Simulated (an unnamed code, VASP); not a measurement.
## One calculation of N, two programs

```
N
1.0
     9.00000    0.00000    0.00000
     0.00000    9.50000    0.00000
     0.00000    0.00000   10.00000
N
2
Direct
  0.50000 0.50000 0.44534
  0.50000 0.50000 0.55466
```

Alike in both runs: functional LDA; k mesh 1 × 1 × 1; occupations fermi-dirac, width 0.02 eV; no spin polarisation.

The unnamed code relaxed the structure, and its values are those at the end. VASP's run is a single point on that final structure, the one shown.

```csv
,VASP,unnamed code
version,VASP 6.6.1,unnamed code
potentials or method,"VASP PAW LDA potentials, release 64 (N), cutoff 520 eV","plane waves, PAW"
valence electrons in the cell,10,10
```

```csv
,VASP,unnamed code,unnamed code less VASP
rms of the force components (eV/Å),0.890,0.005,-0.8849
```

LDA's correlation is that of Perdew and Zunger in VASP and of Perdew and Wang (1992) in the unnamed code. One of these differences is far larger than is usual between the two programs; its cause wasn't traced. The unnamed code's warnings: stress scf threshold loose.

Noted on VASP's run: the standard files for N, O and F lose accuracy on very short bonds.
